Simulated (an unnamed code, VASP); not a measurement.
**Ru in VASP and in the unnamed code**

The input INCAR:

```
PREC = Accurate
ENCUT = 400
EDIFF = 1E-8
ISMEAR = -1
SIGMA = 0.05
LREAL = F
LASPH = T
NELM = 120
ALGO = Normal
ISIF = 2
LWAVE = F
LCHARG = F
LEFG = T
NBANDS = 21
GGA_COMPAT = F
```

The input KPOINTS:

```
regular mesh
0
Gamma
  20 20 11
```

Contents of POSCAR:

```
Ru
1.0
    2.7058000000      0.0000000000      0.0000000000
   -1.3529000000      2.3432915376      0.0000000000
    0.0000000000      0.0000000000      4.2819000000
Ru
2
Direct
    0.3333333333      0.6666666667      0.2500000000
    0.6666666667      0.3333333333      0.7500000000
```

Input for the unnamed code:

```yaml
crystal:
  lattice:
    - [2.7058, 0.0, 0.0]
    - [-1.3529, 2.3432915376, 0.0]
    - [0.0, 0.0, 4.2819]
  atoms:
    - { symbol: Ru, position: [0.3333333333, 0.6666666667, 0.25] }
    - { symbol: Ru, position: [0.6666666667, 0.3333333333, 0.75] }
kpoints:
  mp_grid: { grid: [20, 20, 11] }
scf:
  occupations: { method: fermi_dirac, width: 0.05 }
hamiltonian:
  xc: lda
  pseudopotentials: { kind: paw, frozen_core: stored }
output:
  forces: true
  stress: true
  populations: true
  efg: { quadrupole_moments_barn: { Ru: 0.079 } }
```

Alike in both runs: task electric field gradients; functional LDA; k mesh 20 × 20 × 11; occupations fermi-dirac, width 0.05 eV; no spin polarisation.

```csv
,VASP,unnamed code
version,VASP 6.6.1,unnamed code
potentials or method,"VASP PAW LDA potentials, release 64 (Ru_pv)","plane-wave PAW, scalar-relativistic"
plane-wave cutoff (eV),400,420
valence electrons in the cell,28,32
```

```csv
,VASP,unnamed code,unnamed code less VASP
pressure (GPa),-12.3,-12.2,+0.14
"traceless stress, the component that is largest in VASP (GPa)",-1.53,-1.57,-0.044
size of Vzz on the site where it differs most (V/Å²),16.0,13.7,-2.30
```

LDA's correlation is that of Perdew and Zunger in VASP and of Perdew and Wang (1992) in the unnamed code. VASP's potentials hold 28 valence electrons a cell and the unnamed code's 32, so a difference there can come from the potentials and not from the codes.

How long it took:

- unnamed code: 17 s of wall time on 1 thread of an Intel Xeon at 2.5 GHz (Skylake/Cascade Lake), started by `dft run input.yaml --threads 1 --pin off --max-ram 3072MiB --backend cpu --events-out ev --progress --plain --runs-dir out`.

Each time is that of a single run on a shared host, so it is rough. A run may also have computed things that aren't shown. The unnamed code was a development build.
